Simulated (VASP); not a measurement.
# TlGa2Au2 (I4/mmm) in VASP: single point with r2SCAN

Aim: the single point of TlGa2Au2 with r2SCAN.

All numbers are computed with VASP 6.6.1; they aren't measurements. Logs are shortened: lines on timing, memory, paths and dates and some standing lists are left out, and cuts for length are marked.

### 1 The cell of the first run

Symmetry: I4/mmm, No. 139, tetragonal system. Conventional cell: a = 4.467 Å, b = 4.467 Å, c = 10.362 Å, α = 90.00°, β = 90.00°, γ = 90.00°. Tl (site symmetry 4/mmm) has 8 Au at 3.42 Å and 10 Ga at 3.47 to 3.75 Å and 4 Tl at 4.47 Å within 4.5 Å. Au (site symmetry -4m2) has 4 Ga at 2.52 Å and 4 Au at 3.16 Å and 4 Tl at 3.42 Å within 3.5 Å. Within 3.3 Å of Ga (site symmetry 4mm) lie 4 Au at 2.52 Å and 1 Ga at 2.86 Å.

### 2 Single point, r2SCAN

POSCAR

```
TlGa2Au2
1.0
    0.0000000000      4.4674730000      0.0000000000
    4.4674730000      0.0000000000      0.0000000000
    2.2337370000      2.2337370000     -5.1810280000
Tl Au Ga
1 2 2
Direct
    0.0000000000      0.0000000000      0.0000000000
    0.7500000000      0.2500000000      0.5000000000
    0.2500000000      0.7500000000      0.5000000000
    0.3620000000      0.3620000000      0.2760000000
    0.6380000000      0.6380000000      0.7240000000
```

INCAR.step1

```
SYSTEM = TlGa2Au2
  PREC = Accurate
  ENCUT = 520
  ISMEAR = 1
  SIGMA = 0.1673
  LREAL = .False.
  LASPH = .True.
  NELM = 80
  NBANDS = 38
  GGA = PE
  ALGO = Normal
  EDIFF = 1E-4
  LWAVE = .True.
  LCHARG = .False.
```

INCAR.step2

```
SYSTEM = TlGa2Au2
  PREC = Accurate
  ENCUT = 520
  EDIFF = 1E-6
  ISMEAR = 1
  SIGMA = 0.1673
  LREAL = .False.
  LASPH = .True.
  NELM = 80
  ALGO = Normal
  ISIF = 2
  LWAVE = .False.
  LCHARG = .True.
  METAGGA = R2SCAN
  LMIXTAU = .True.
  LELF = .True.
  LVHAR = .True.
  NBANDS = 38
  ISTART = 1
```

KPOINTS

```
regular mesh
0
Gamma
  8 8 8
  0 0 0
```

Potentials or basis: VASP PAW PBE potentials, release 64 (Tl_d, Au, Ga_d).

The run is started by

```sh
$ cat potpaw_PBE.64/Tl_d/POTCAR potpaw_PBE.64/Au/POTCAR potpaw_PBE.64/Ga_d/POTCAR > POTCAR
$ cp INCAR.step1 INCAR
$ mpirun -np 1 vasp_std > vasp.out
$ cp INCAR.step2 INCAR
$ mpirun -np 1 vasp_std > vasp.out
```

OUTCAR:

```text
SYSTEM = TlGa2Au2
   PREC = Accurate
   ENCUT = 520
   EDIFF = 1E-6
   ISMEAR = 1
   LREAL = .False.
   LASPH = .True.
   NELM = 80
   ISIF = 2
   METAGGA = R2SCAN
   ISTART = 1

 ion  position               nearest neighbor table
   1  0.000  0.000  0.000-   2 3.42   3 3.42   2 3.42   3 3.42   2 3.42   3 3.42   2 3.42   3 3.42
                             5 3.47   4 3.47   4 3.47   5 3.47   4 3.47   5 3.47   5 3.47   4 3.47
   2  0.750  0.250  0.500-   4 2.52   5 2.52   5 2.52   4 2.52   3 3.16   3 3.16   3 3.16   3 3.16
                             1 3.42   1 3.42   1 3.42   1 3.42
   3  0.250  0.750  0.500-   4 2.52   5 2.52   5 2.52   4 2.52   2 3.16   2 3.16   2 3.16   2 3.16
                             1 3.42   1 3.42   1 3.42   1 3.42
   4  0.362  0.362  0.276-   3 2.52   2 2.52   2 2.52   3 2.52   5 2.86   1 3.47   1 3.47   1 3.47
                             1 3.47
   5  0.638  0.638  0.724-   3 2.52   2 2.52   2 2.52   3 2.52   4 2.86   1 3.47   1 3.47   1 3.47
                             1 3.47

  LATTYP: Found a body centered tetragonal cell.
 ALAT       =     4.4674730000
 C/A-ratio  =     2.3194445719

  Lattice vectors:

 A1 = (  -2.2337370000,   2.2337360000,   5.1810280000)
 A2 = (   2.2337360000,  -2.2337370000,   5.1810280000)
 A3 = (   2.2337370000,   2.2337370000,  -5.1810280000)

Analysis of symmetry for initial positions (statically):
=====================================================================
 Subroutine PRICEL returns:
 Original cell was already a primitive cell.

 Routine SETGRP: Setting up the symmetry group for a
 body centered tetragonal supercell.

 Subroutine GETGRP returns: Found 16 space group operations
 (whereof 16 operations were pure point group operations)
 out of a pool of 16 trial point group operations.

The static configuration has the point symmetry D_4h.

Analysis of symmetry for dynamics (positions and initial velocities):
=====================================================================
 Subroutine PRICEL returns:
 Original cell was already a primitive cell.

 Routine SETGRP: Setting up the symmetry group for a
 body centered tetragonal supercell.

 Subroutine GETGRP returns: Found 16 space group operations
 (whereof 16 operations were pure point group operations)
 out of a pool of 16 trial point group operations.

The dynamic configuration has the point symmetry D_4h.

 Subroutine INISYM returns: Found 16 space group operations
 (whereof 16 operations are pure point group operations),
 and found     1 'primitive' translations

[... 99 lines left out ...]
   NELM   =     80;   NELMIN=  2; NELMDL=  0     # of ELM steps
   EDIFF  = 0.1E-05   stopping-criterion for ELM
   LREAL  =      F    real-space projection
[... 7 lines left out ...]
   TEBEG  =    0.0;   TEEND  =   0.0 temperature during run
   PSTRESS=    0.0 pullay stress
   NELECT =      61.0000    total number of electrons
   NUPDOWN=      -1.0000    fix difference up-down
   EMIN   =  10.00;   EMAX   =-10.00  energy-range for DOS
   EFERMI =   0.00;   METHOD = LEGACY
   ISMEAR =     1;   SIGMA  =   0.17  broadening in eV -4-tet -1-fermi 0-gaus
   EFERMI_NEDOS =   21; number of points for ismear=-14 and -15
   IALGO  =     38    algorithm
   IMIX   =      4    mixing-type and parameters
     AMIX     =   0.40;   BMIX     =  1.00
     AMIX_MAG =   1.60;   BMIX_MAG =  1.00
  volume/ion in A,a.u.               =      20.68       139.56
  Fermi-wavevector in a.u.,A,eV,Ry     =   1.373003  2.594600 25.648851  1.885137
  Thomas-Fermi vector in A             =   2.498559
   LORBIT       =      0    0 simple, 1 ext, 2 COOP (PROOUT), +10 PAW based schemes
   METAGGA = R2SCAN    functional components
   LHFCALC =     F    Hartree Fock is set to
   AEXX    =    0.0000 exact exchange contribution
   IVDW    =     0    specifies the selected vdW correction
   LEPSILON=     F    determine dielectric tensor
   LRPA    =     F    only Hartree local field effects (RPA)
 non-spin polarized calculation
 Methfessel and Paxton  Order N= 1 SIGMA  =   0.17
  energy-cutoff  :      520.00
  volume of cell :      103.40
 maximum number of plane-waves:      2807
 NGX is ok and might be reduce to    36

 number of electron      61.0000008 magnetization

 Free energy of the ion-electron system (eV)
  ---------------------------------------------------
  ext. energy  EPLUGINS =         0.00000000
  ---------------------------------------------------
  free energy    TOTEN  =      -177.50960026 eV

  energy without entropy =     -177.50800962  energy(sigma->0) =     -177.50907005

 E-fermi :   6.8012     XC(G=0): -11.9581

 val. band max:        6.7952318573   @ k =  -0.3750   0.3750   0.0000
 cond. band min:       6.8155162180   @ k =  -0.3750  -0.3750   0.1250
 fundamental gap:      0.0202843607
 Fermi energy:         6.8011900459

 k-point     1 :       0.0000    0.0000    0.0000
  band No.  band energies     occupation
      1      -8.7057      2.00000
      2      -8.7049      2.00000
      3      -8.6894      2.00000
      4      -8.6685      2.00000
      5      -8.6610      2.00000
      6      -8.6610      2.00000
[... 973 lines left out ...]
     37      13.5510      0.00000
     38      14.5555      0.00000

 [... further k-points ...]

------------------------ aborting loop because EDIFF is reached ----------------------------------------

  FORCE on cell =-STRESS in cart. coord.  units (eV):
  Direction    XX          YY          ZZ          XY          YZ          ZX
  --------------------------------------------------------------------------------------
  -------------------------------------------------------------------------------------
  Total        5.1189581      5.1189581      1.5025773      0.0000000     -0.0000001     -0.0000001
  in kB       79.3144557     79.3144557     23.2813201      0.0000000     -0.0000022     -0.0000022
  external PRESSURE =      60.6367438 kB  Pullay stress =       0.0000000 kB

 VOLUME and BASIS-vectors are now :
 -----------------------------------------------------------------------------
  energy-cutoff  :      520.00
  volume of cell :      103.40
      direct lattice vectors                 reciprocal lattice vectors
     0.000000000  4.467473000  0.000000000     0.000000000  0.223840189  0.096505966
     4.467473000  0.000000000  0.000000000     0.223840189  0.000000000  0.096505966
     2.233737000  2.233737000 -5.181028000     0.000000000  0.000000000 -0.193011889

 POSITION                                       TOTAL-FORCE (eV/Angst)
 -----------------------------------------------------------------------------------
      0.00000      0.00000      0.00000        -0.000000     -0.000000      0.000000
      2.23374      4.46747     -2.59051        -0.000000      0.000000      0.000000
      4.46747      2.23374     -2.59051         0.000000     -0.000000      0.000000
      2.23374      2.23374     -1.42996        -0.000000     -0.000000      1.369097
      4.46747      4.46747     -3.75106         0.000000      0.000000     -1.369097
 -----------------------------------------------------------------------------------
    total drift:                                0.000000      0.000000     -0.000000

  FREE ENERGIE OF THE ION-ELECTRON SYSTEM (eV)
  ---------------------------------------------------
  free  energy   TOTEN  =      -177.5096002625 eV

  energy  without entropy=     -177.5080096186  energy(sigma->0) =     -177.50907005
```

It took 20 min on 1 thread of Intel Xeon (Emerald Rapids), shared host; peak memory 0.41 GiB.

What came out:

| Item | Value |
| --- | --- |
| Free energy | -177.5096 eV |
| Pressure | 6.1 GPa |
| Largest force | 1.369 eV/Å |
| Band gap on the k mesh | zero (an odd number of electrons rules out a gap without spin polarisation) |

Forces in eV/Å, atoms in the order of the input:
```
Tl   0.000  0.000  0.000
Au   0.000  0.000  0.000
Au   0.000  0.000  0.000
Ga   0.000  0.000  1.369
Ga   0.000  0.000 -1.369
```

Levels at points of the mesh, in eV from the Fermi level:
```
           k point  band 27  band 28  band 29  band 30  band 31  band 32  band 33  band 34
(0.00, 0.00, 0.00)    -3.47    -3.21    -1.44    -0.32    -0.32     1.16     2.21     2.21
(0.50, 0.00, 0.00)    -5.07    -3.42    -2.96     0.58     1.97     2.03     2.16     2.64
(0.50, 0.50, 0.00)    -4.48    -3.03    -2.80    -2.37    -2.24    -0.69     1.32     2.86
(0.00, 0.00, 0.50)    -3.53    -1.85    -1.60    -1.60     0.93     3.09     3.80     5.20
```

Caveat: the stress differs along the axes, from 2 to 8 GPa; the PAW data sets were made with another functional, which shifts forces and pressure a little; spin-orbit coupling is left out, which moves the levels of the heavy elements.

The gap in the log of VASP goes by the Fermi energy; the results here count the filled bands.